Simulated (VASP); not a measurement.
Wanted: the native input for a VASP 6.6.1 run.

```yaml
Task: single point
Functional: RPBE
Potentials_or_basis: VASP PAW PBE potentials, release 64 (Ta_sv_GW, As_d, Au_sv_GW, O)
Cutoff: 700 eV
k_mesh: 5 × 5 × 2
Occupations: fermi-dirac, width 0.05 eV
Spin: no spin polarisation
Dipole_correction: no
Further_INCAR_settings: LREAL = Auto; ALGO = Normal; EDIFF = 1e-06; NBANDS = 100
```

The structure of Ta3AsAu2O13 lies in POSCAR:

```
Ta3AsAu2O13
1.0
    6.5401233897     -1.9527656269     -0.0046797074
    6.5401233897      1.9527656269     -0.0046797074
   -2.5910373932      0.0000000000     10.7896020660
Ta As Au O
3 1 2 13
Direct
    0.4237555017      0.4237555017      0.3523862572
    0.6027864741      0.6027864741      0.6748635198
    0.3376462353      0.3376462353      0.9876598011
    0.6201104005      0.6201104005      0.0025622838
    0.7167668962      0.7167668962      0.3481067842
    0.3014865153      0.3014865153      0.6319112704
    0.6965789083      0.6965789083      0.1527090451
    0.5635862233      0.5635862233      0.3499061047
    0.2713082498      0.2713082498      0.4445243183
    0.3274993764      0.3274993764      0.8171594695
    0.4810178326      0.4810178326      0.5521675698
    0.7497336669      0.7497336669      0.6279898231
    0.3665303786      0.3665303786      0.1844681107
    0.8799097600      0.8799097600      0.3664270914
    0.5755201792      0.5755201792      0.8353481151
    0.1142355330      0.1142355330      0.6697495672
    0.4935020849      0.4935020849      0.0280909372
    0.1686023675      0.1686023675      0.9875460773
    0.8094234165      0.8094234165      0.9864238541
```

One way to write it, as run:

INCAR

```
ALGO     = Normal         # electronic algorithm
EDIFF    = 1E-6           # SCF threshold, eV
ENCUT    = 700            # plane-wave cutoff, eV
GGA      = RP             # functional
GGA_COMPAT= F            
ISIF     = 2              # what is computed and relaxed
ISMEAR   = -1             # smearing method
LASPH    = T              # aspherical terms in the spheres
LCHARG   = F              # write CHGCAR
LREAL    = Auto         
LWAVE    = F              # write WAVECAR
NBANDS   = 100            # bands
NELM     = 120            # most SCF steps
PREC     = Accurate       # precision mode
SIGMA    = 0.05           # smearing width, eV
```

KPOINTS

```
k-points
0
Gamma
  5 5 2
```

Potentials or basis: VASP PAW PBE potentials, release 64 (Ta_sv_GW, As_d, Au_sv_GW, O).

Run with:

```sh
$ cat potpaw_PBE.64/Ta_sv_GW/POTCAR potpaw_PBE.64/As_d/POTCAR potpaw_PBE.64/Au_sv_GW/POTCAR potpaw_PBE.64/O/POTCAR > POTCAR
$ mpirun -np 1 vasp_std > vasp.out
```

It gave:

```
Pressure               : -0.2 GPa
Largest force          : 0.133 eV/Å
Band gap on the k mesh : zero (bands 85 and 86 overlap by 0.01 eV)
```

Caveat: the PAW data sets were made with another functional, which shifts forces and pressure a little; spin-orbit coupling is left out, which moves the levels of the heavy elements.

Run time: 110 min on 1 thread of Intel(R) Xeon(R) 6975P-C (Granite Rapids) (shared host), peak memory 1 GiB.
